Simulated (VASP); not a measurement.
# WC in VASP: notebook

Runs on WC. Level: PBE. Tasks: single point.

Program: VASP 6.6.1. These are calculated values, not measurements. Logs are shortened: lines on timing, memory, paths and dates and some standing lists are left out, and cuts for length are marked.

**1. The cell of the first run**

The cell holds a slab with vacuum, 8 atoms: a = 2.847 Å, b = 2.922 Å, c = 23.434 Å, α = 90.00°, β = 90.00°, γ = 90.00°.

**2. Single point, PBE**

File INCAR:

```
SYSTEM = WC
ALGO     = Normal         ! electronic algorithm
DIPOL    = 0.5 0.5 0.500
EDIFF    = 1E-6           ! SCF threshold, eV
ENCUT    = 520            ! plane-wave cutoff, eV
GGA      = PE             ! functional
IDIPOL   = 3            
ISIF     = 2              ! what is computed and relaxed
ISMEAR   = 0              ! smearing method
LASPH    = .True.         ! aspherical terms in the spheres
LCHARG   = .True.         ! write CHGCAR
LDIPOL   = .True.       
LELF     = .True.         ! ELF
LREAL    = .False.        ! projectors in reciprocal space
LVACPOTAV= .True.       
LVHAR    = .True.       
LWAVE    = .False.        ! write WAVECAR
NBANDS   = 46             ! bands
NELM     = 100            ! most SCF steps
PREC     = Accurate       ! precision mode
SIGMA    = 0.1            ! smearing width, eV
```

File KPOINTS:

```
k-points
0
Gamma
  12 12 1
  0 0 0
```

File POSCAR:

```
WC
1.0
    2.8470769657      0.0000000000      0.0000000000
    0.0000000000      2.9217712149      0.0000000000
    0.0000000000      0.0000000000     23.4344269872
C W
4 4
Direct
    0.5000000000      0.0000000000      0.3200419624
    0.5000000000      0.5000000000      0.4280167849
    0.5000000000      0.0000000000      0.5359916075
    0.5000000000      0.5000000000      0.6439664301
    0.0000000000      0.5000000000      0.3560335699
    0.0000000000      0.0000000000      0.4640083925
    0.0000000000      0.5000000000      0.5719832151
    0.0000000000      0.0000000000      0.6799580376
```

Potentials or basis: VASP PAW PBE potentials, release 64 (C, W_sv).

Command:

```sh
$ cat potpaw_PBE.64/C/POTCAR potpaw_PBE.64/W_sv/POTCAR > POTCAR
$ mpirun -np 1 vasp_std > vasp.out
```

OUTCAR:

```text
SYSTEM = WC
   EDIFF = 1E-6
   ENCUT = 520
   GGA = PE
   ISIF = 2
   ISMEAR = 0
   LASPH = .True.
   LREAL = .False.
   NELM = 100
   PREC = Accurate

 ion  position               nearest neighbor table
   1  0.500  0.000  0.320-   5 2.21   5 2.21   5 2.21   5 2.21
   2  0.500  0.500  0.428-   5 2.21   5 2.21   6 2.21   6 2.21   6 2.21   6 2.21
   3  0.500  0.000  0.536-   6 2.21   6 2.21   7 2.21   7 2.21   7 2.21   7 2.21
   4  0.500  0.500  0.644-   7 2.21   7 2.21   8 2.21   8 2.21   8 2.21   8 2.21
   5  0.000  0.500  0.356-   2 2.21   2 2.21   1 2.21   1 2.21   1 2.21   1 2.21   6 2.92   6 2.92

   6  0.000  0.000  0.464-   3 2.21   3 2.21   2 2.21   2 2.21   2 2.21   2 2.21   7 2.92   7 2.92
                             5 2.92   5 2.92
   7  0.000  0.500  0.572-   4 2.21   4 2.21   3 2.21   3 2.21   3 2.21   3 2.21   8 2.92   8 2.92
                             6 2.92   6 2.92
   8  0.000  0.000  0.680-   4 2.21   4 2.21   4 2.21   4 2.21   7 2.92   7 2.92

  LATTYP: Found a simple orthorhombic cell.
 ALAT       =     2.8470769657
 B/A-ratio  =     1.0262354162
 C/A-ratio  =     8.2310479378

  Lattice vectors:

 A1 = (   2.8470769657,   0.0000000000,   0.0000000000)
 A2 = (   0.0000000000,   2.9217712149,   0.0000000000)
 A3 = (   0.0000000000,   0.0000000000,  23.4344269872)

Analysis of symmetry for initial positions (statically):
=====================================================================
 Subroutine PRICEL returns:
 Original cell was already a primitive cell.

 Routine SETGRP: Setting up the symmetry group for a
 simple orthorhombic supercell.

 Subroutine GETGRP returns: Found  4 space group operations
 (whereof  4 operations were pure point group operations)
 out of a pool of  8 trial point group operations.

The static configuration has the point symmetry C_2v.

Analysis of symmetry for dynamics (positions and initial velocities):
=====================================================================
 Subroutine PRICEL returns:
 Original cell was already a primitive cell.

 Routine SETGRP: Setting up the symmetry group for a
 simple orthorhombic supercell.

 Subroutine GETGRP returns: Found  4 space group operations
 (whereof  4 operations were pure point group operations)
 out of a pool of  8 trial point group operations.

The dynamic configuration has the point symmetry C_2v.

 Subroutine INISYM returns: Found  4 space group operations
 (whereof  4 operations are pure point group operations),
 and found     1 'primitive' translations

----------------------------------------------------------------------------------------

                                     Primitive cell

  volume of cell :     194.9395

  direct lattice vectors                    reciprocal lattice vectors
     2.847076966  0.000000000  0.000000000     0.351237431  0.000000000  0.000000000
     0.000000000  2.921771215  0.000000000     0.000000000  0.342258146  0.000000000
     0.000000000  0.000000000 23.434426987     0.000000000  0.000000000  0.042672262

  length of vectors
     2.847076966  2.921771215 23.434426987     0.351237431  0.342258146  0.042672262

  position of ions in fractional coordinates (direct lattice)
     0.500000000  0.000000000  0.320041962
     0.500000000  0.500000000  0.428016785
     0.500000000  0.000000000  0.535991608
     0.500000000  0.500000000  0.643966430
     0.000000000  0.500000000  0.356033570
     0.000000000  0.000000000  0.464008392
     0.000000000  0.500000000  0.571983215
     0.000000000  0.000000000  0.679958038

  ion indices of the primitive-cell ions
   primitive index   ion index
                 1           1
                 2           2
                 3           3
                 4           4
                 5           5
                 6           6
                 7           7
                 8           8

----------------------------------------------------------------------------------------

 KPOINTS: k-points

Automatic generation of k-mesh.
 Grid dimensions read from file:
 generate k-points for:   12   12    1

 Generating k-lattice:

  Cartesian coordinates                     Fractional coordinates (reciprocal lattice)
     0.029269786  0.000000000  0.000000000     0.083333333  0.000000000  0.000000000
     0.000000000  0.028521512  0.000000000     0.000000000  0.083333333  0.000000000
     0.000000000  0.000000000  0.042672262     0.000000000  0.000000000  1.000000000

  Length of vectors
     0.029269786  0.028521512  0.042672262

  Shift w.r.t. Gamma in fractional coordinates (k-lattice)
     0.000000000  0.000000000  0.000000000

 Subroutine IBZKPT returns following result:
 ===========================================

 Found     49 irreducible k-points:

 Following reciprocal coordinates:
            Coordinates               Weight
  0.000000  0.000000  0.000000      1.000000
  0.083333  0.000000  0.000000      2.000000
  0.166667  0.000000  0.000000      2.000000
  0.250000  0.000000  0.000000      2.000000
  0.333333  0.000000  0.000000      2.000000
  0.416667  0.000000  0.000000      2.000000
[... 16 lines left out ...]
  0.083333  0.250000  0.000000      4.000000
  0.166667  0.250000  0.000000      4.000000
 [... further k-points ...]
   k-points           NKPTS =     49   k-points in BZ     NKDIM =     49   number of bands    NBANDS=     46
   number of dos      NEDOS =    301   number of ions     NIONS =      8
   total plane-waves  NPLWV = 103680
   dimension x,y,z NGX =    24 NGY =   24 NGZ =  180
   dimension x,y,z NGXF=    48 NGYF=   48 NGZF=  360
   ions per type =               4   4
   NGX,Y,Z   is equivalent  to a cutoff of  14.01, 13.66, 12.77 a.u.
   NGXF,Y,Z  is equivalent  to a cutoff of  28.03, 27.31, 25.54 a.u.
 SYSTEM =  WC
   PREC   = accura    normal or accurate (medium, high low for compatibility)
   ISTART =      0    job   : 0-new  1-cont  2-samecut
   ICHARG =      2    charge: 1-file 2-atom 10-const
   ISPIN  =      1    spin polarized calculation?
   LNONCOLLINEAR =      F non collinear calculations
   LSORBIT =      F    spin-orbit coupling
   LASPH  =      T    aspherical Exc in radial PAW
   ENCUT  =  520.0 eV  38.22 Ry    6.18 a.u.   5.29  5.43 43.57*2*pi/ulx,y,z
   NELM   =    100;   NELMIN=  2; NELMDL= -5     # of ELM steps
   EDIFF  = 0.1E-05   stopping-criterion for ELM
   LREAL  =      F    real-space projection
   EDIFFG = 0.1E-04   stopping-criterion for IOM
   NSW    =      0    number of steps for IOM
   IBRION =     -1    ionic relax: 0-MD 1-quasi-New 2-CG
   NFREE  =      0    steps in history (QN), initial steepest desc. (CG)
   ISIF   =      2    stress and relaxation
   ISYM   =      2    0-nonsym 1-usesym 2-fastsym
   POTIM  = 0.5000    time-step for ionic-motion
   TEBEG  =    0.0;   TEEND  =   0.0 temperature during run
   PSTRESS=    0.0 pullay stress
   NELECT =      72.0000    total number of electrons
   NUPDOWN=      -1.0000    fix difference up-down
   EMIN   =  10.00;   EMAX   =-10.00  energy-range for DOS
   EFERMI =   0.00;   METHOD = LEGACY
   ISMEAR =     0;   SIGMA  =   0.10  broadening in eV -4-tet -1-fermi 0-gaus
   EFERMI_NEDOS =   21; number of points for ismear=-14 and -15
   IALGO  =     38    algorithm
   IMIX   =      4    mixing-type and parameters
     AMIX     =   0.40;   BMIX     =  1.00
     AMIX_MAG =   1.60;   BMIX_MAG =  1.00
  volume/ion in A,a.u.               =      24.37       164.44
  Fermi-wavevector in a.u.,A,eV,Ry     =   1.174589  2.219650 18.771389  1.379658
  Thomas-Fermi vector in A             =   2.310983
   LORBIT       =      0    0 simple, 1 ext, 2 COOP (PROOUT), +10 PAW based schemes
   GGA     = PE    functional components
   LHFCALC =     F    Hartree Fock is set to
   AEXX    =    0.0000 exact exchange contribution
   IVDW    =     0    specifies the selected vdW correction
   LEPSILON=     F    determine dielectric tensor
   LRPA    =     F    only Hartree local field effects (RPA)
 non-spin polarized calculation
 Gauss-broadening in eV      SIGMA  =   0.10
  energy-cutoff  :      520.00
  volume of cell :      194.94
 maximum number of plane-waves:      5295
 NGX is ok and might be reduce to    24

 dipolmoment           0.000000      0.000000      0.225517 electrons x Angstroem

 number of electron      72.0000001 magnetization

 dipolmoment           0.000000      0.000000     -0.031344 electrons x Angstroem

 Free energy of the ion-electron system (eV)
  ---------------------------------------------------
  ext. energy  EPLUGINS =         0.00000000
  ---------------------------------------------------
  free energy    TOTEN  =       -85.69768184 eV

  energy without entropy =      -85.67619049  energy(sigma->0) =      -85.68693617

 E-fermi :   1.6125     XC(G=0):  -6.8353

 val. band max:        1.6083708144   @ k =   0.4167   0.1667   0.0000
 cond. band min:       1.6232920501   @ k =   0.2500   0.3333   0.0000
 fundamental gap:      0.0149212357
 Fermi energy:         1.6125302759

 k-point     1 :       0.0000    0.0000    0.0000
  band No.  band energies     occupation
      1     -72.4928      2.00000
      2     -72.4558      2.00000
      3     -72.4123      2.00000
      4     -72.2958      2.00000
      5     -37.0179      2.00000
      6     -36.8533      2.00000
[... 38 lines left out ...]
     45       5.6851      0.00000
     46       6.2291      0.00000

 k-point     2 :       0.0833    0.0000    0.0000
  band No.  band energies     occupation
      1     -72.4903      2.00000
      2     -72.4533      2.00000
      3     -72.4098      2.00000
      4     -72.2932      2.00000
      5     -37.0113      2.00000
      6     -36.8475      2.00000
[... 38 lines left out ...]
     45       5.9861      0.00000
     46       6.0724      0.00000

 k-point     3 :       0.1667    0.0000    0.0000
  band No.  band energies     occupation
      1     -72.4834      2.00000
      2     -72.4464      2.00000
      3     -72.4029      2.00000
      4     -72.2862      2.00000
      5     -36.9933      2.00000
      6     -36.8317      2.00000
[... 38 lines left out ...]
     45       5.8234      0.00000
     46       5.9646      0.00000

 k-point     4 :       0.2500    0.0000    0.0000
  band No.  band energies     occupation
      1     -72.4740      2.00000
      2     -72.4370      2.00000
      3     -72.3935      2.00000
      4     -72.2767      2.00000
      5     -36.9686      2.00000
      6     -36.8117      2.00000
[... 920 lines left out ...]
     45       5.1995      0.00000
     46       5.8168      0.00000

 k-point    23 :       0.0833    0.2500    0.0000
  band No.  band energies     occupation
      1     -72.4742      2.00000
      2     -72.4418      2.00000
      3     -72.3959      2.00000
      4     -72.2810      2.00000
      5     -36.9354      2.00000
      6     -36.8762      2.00000
[... 38 lines left out ...]
     45       5.5047      0.00000
     46       5.9419      0.00000

 k-point    24 :       0.1667    0.2500    0.0000
  band No.  band energies     occupation
      1     -72.4674      2.00000
      2     -72.4350      2.00000
      3     -72.3890      2.00000
      4     -72.2741      2.00000
      5     -36.9180      2.00000
      6     -36.8596      2.00000
[... 38 lines left out ...]
     45       5.8962      0.00000
     46       6.1292      0.00000

 [... further k-points ...]

------------------------ aborting loop because EDIFF is reached ----------------------------------------

  FORCE on cell =-STRESS in cart. coord.  units (eV):
  Direction    XX          YY          ZZ          XY          YZ          ZX
  --------------------------------------------------------------------------------------
  -------------------------------------------------------------------------------------
  Total       -5.0821623     -4.9577982     -3.3209243      0.0000000      0.0000000      0.0000000
  in kB      -41.7695083    -40.7473790    -27.2941645      0.0000000      0.0000000      0.0000000
  external PRESSURE =     -36.6036839 kB  Pullay stress =       0.0000000 kB

 VOLUME and BASIS-vectors are now :
 -----------------------------------------------------------------------------
  energy-cutoff  :      520.00
  volume of cell :      194.94
      direct lattice vectors                 reciprocal lattice vectors
     2.847076966  0.000000000  0.000000000     0.351237431  0.000000000  0.000000000
     0.000000000  2.921771215  0.000000000     0.000000000  0.342258146  0.000000000
     0.000000000  0.000000000 23.434426987     0.000000000  0.000000000  0.042672262

 POSITION                                       TOTAL-FORCE (eV/Angst)
 -----------------------------------------------------------------------------------
      1.42354      0.00000      7.50000         0.000000      0.000000      2.508114
      1.42354      1.46089     10.03033         0.000000      0.000000     -0.091111
      1.42354      0.00000     12.56066         0.000000      0.000000      0.065217
      1.42354      1.46089     15.09098         0.000000      0.000000      0.479204
      0.00000      1.46089      8.34344         0.000000      0.000000     -2.448913
      0.00000      0.00000     10.87377         0.000000      0.000000     -0.076676
      0.00000      1.46089     13.40410         0.000000      0.000000      0.397274
      0.00000      0.00000     15.93443         0.000000      0.000000     -0.833107
 -----------------------------------------------------------------------------------
    total drift:                                0.000000      0.000000      0.000011

  FREE ENERGIE OF THE ION-ELECTRON SYSTEM (eV)
  ---------------------------------------------------
  free  energy   TOTEN  =       -85.6976818447 eV

  energy  without entropy=      -85.6761904878  energy(sigma->0) =      -85.68693617

 vacuum level on the upper side and lower side of the slab         6.873         7.555
```

Run time: 34 min. Hardware: 1 thread of Intel Xeon 8259CL, shared host; peak memory 0.5 GiB.

Results:

```yaml
Free_energy: -85.6977 eV
Largest_force: 2.508 eV/Å
Band_gap_on_the_k_mesh: zero (bands 36 and 37 overlap by 2.14 eV)
```

Forces on the atoms (eV/Å):
```
C    0.000  0.000  2.508
C    0.000  0.000 -0.091
C    0.000  0.000  0.065
C    0.000  0.000  0.479
W    0.000  0.000 -2.449
W    0.000  0.000 -0.077
W    0.000  0.000  0.397
W    0.000  0.000 -0.833
```

Levels at points of the mesh, in eV from the Fermi level:
```tsv
k point	band 33	band 34	band 35	band 36	band 37	band 38	band 39	band 40
(0.00, 0.00, 0.00)	-1.19	-1.17	-0.83	-0.24	0.54	2.39	2.66	2.90
(0.50, 0.00, 0.00)	-1.22	-1.10	-0.71	-0.18	0.55	0.70	0.89	2.13
(0.00, 0.50, 0.00)	-0.70	-0.50	-0.19	0.43	0.45	1.50	1.55	1.66
(0.50, 0.50, 0.00)	-0.61	-0.48	-0.08	1.54	1.62	2.96	3.48	4.78
```

Caveat: spin-orbit coupling is left out, which moves the levels of the heavy elements.

**3. Single point, PBE**

File INCAR:

```
  ALGO = Normal
  DIPOL = 0.5 0.5 0.500
  EDIFF = 1E-6
  ENCUT = 520
  GGA = PE
  IDIPOL = 3
  ISIF = 2
  ISMEAR = 0
  LASPH = T
  LCHARG = F
  LDIPOL = T
  LREAL = F
  LWAVE = F
  NBANDS = 46
  NELM = 80
  PREC = Accurate
  SIGMA = 0.1
```

File KPOINTS:

```
k-points
0
Gamma
  12 12 1
```

File POSCAR:

```
WC
1.0
    2.8470769657      0.0000000000      0.0000000000
    0.0000000000      2.9217712149      0.0000000000
    0.0000000000      0.0000000000     23.4344269872
C W
4 4
Direct
    0.5000000000      0.0000000000      0.3285690096
    0.5000000000      0.5000000000      0.4278691270
    0.5000000000      0.0000000000      0.5350862514
    0.5000000000      0.5000000000      0.6434238511
    0.0000000000      0.5000000000      0.3543037909
    0.0000000000      0.0000000000      0.4630711511
    0.0000000000      0.5000000000      0.5710718985
    0.0000000000      0.0000000000      0.6766049205
```

Potentials or basis: VASP PAW PBE potentials, release 64 (C, W_sv).

Command:

```sh
$ cat potpaw_PBE.64/C/POTCAR potpaw_PBE.64/W_sv/POTCAR > POTCAR
$ mpirun -np 1 vasp_std > vasp.out
```

Wall time 32 min (1 thread of Intel Xeon 8259CL, shared host); peak memory 0.49 GiB.

Results (log left out):

```
Free energy            : -86.0330 eV
Largest force          : 0.050 eV/Å
Band gap on the k mesh : zero (bands 36 and 37 overlap by 1.97 eV)
```

Forces in eV/Å, atoms in the order of the input:
```
C    0.000  0.000 -0.034
C    0.000  0.000 -0.004
C    0.000  0.000  0.001
C    0.000  0.000  0.006
W    0.000  0.000 -0.019
W    0.000  0.000  0.001
W    0.000  0.000 -0.001
W    0.000  0.000  0.050
```

Levels at points of the mesh, in eV from the Fermi level:
```tsv
k point	band 32	band 33	band 34	band 35	band 36	band 37	band 38	band 39	band 40	band 41
(0.00, 0.00, 0.00)	-2.29	-1.26	-1.25	-0.83	-0.62	0.15	2.20	2.38	2.71	3.00
(0.50, 0.00, 0.00)	-1.51	-1.24	-0.95	-0.76	-0.29	0.69	0.76	1.27	2.22	2.32
(0.00, 0.50, 0.00)	-2.82	-0.70	-0.56	0.10	0.48	0.68	1.44	1.46	1.69	2.00
(0.50, 0.50, 0.00)	-1.46	-0.66	-0.57	-0.38	1.45	1.52	2.69	3.56	4.68	4.70
```

Caveat: spin-orbit coupling is left out, which moves the levels of the heavy elements.
